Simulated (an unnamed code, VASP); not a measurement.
## Ta in VASP and in the unnamed code

```
Ta
1.0
     4.64152    0.00000    0.00000
    -2.32076    4.01967    0.00000
     0.00000    0.00000   20.73720
Ta
6
Direct
  0.16667 0.33333 0.40030
  0.50000 0.00000 0.43558
  0.83333 0.66667 0.47148
  0.16667 0.33333 0.52852
  0.50000 0.00000 0.56442
  0.83333 0.66667 0.59970
```

Alike in both runs: functional PBEsol; k mesh 9 × 9 × 1; occupations fermi-dirac, width 0.05 eV; no spin polarisation.

The unnamed code relaxed the structure, and its values are those at the end. VASP's run is a single point on that final structure, the one shown.

```csv
,VASP,unnamed code
version,VASP 6.6.1,unnamed code
potentials or method,"VASP PAW PBE potentials, release 64 (Ta_pv)","PAW with the unnamed code's default frozen-core files, scalar-relativistic"
plane-wave cutoff (eV),520,420
valence electrons in the cell,66,78
```

The unnamed code gave:

```
rms of the force components (eV/Å) : 0.000
```

Estimate VASP's values.

rms of the force components (eV/Å): 0.005.

VASP's potentials were made for PBE, not for PBEsol. VASP's potentials hold 66 valence electrons a cell and the unnamed code's 78, so a difference there can come from the potentials and not from the codes. The unnamed code's warnings: stress scf threshold loose.

Neither program's run includes spin-orbit coupling.

Time and hardware:

|  | VASP | unnamed code |
| --- | --- | --- |
| wall time | not given | 52 s |
| run on | 1 core | 2 threads |
| processor | Intel Xeon Platinum 8259CL (Skylake/Cascade Lake) | Intel Xeon Platinum 8488C (Sapphire Rapids) |
| launch command | `mpirun -np 1 vasp_std > vasp.out` | `dft run input.yaml --threads 2 --pin off --max-ram 4096MiB --backend cpu --events-out ev --progress --plain --runs-dir out` |

Each time is that of a single run on a host shared with other jobs, which can slow it. The unnamed code's time covers its whole relaxation, of 7 steps. The unnamed code was a development build. These times show the scale of the cost.
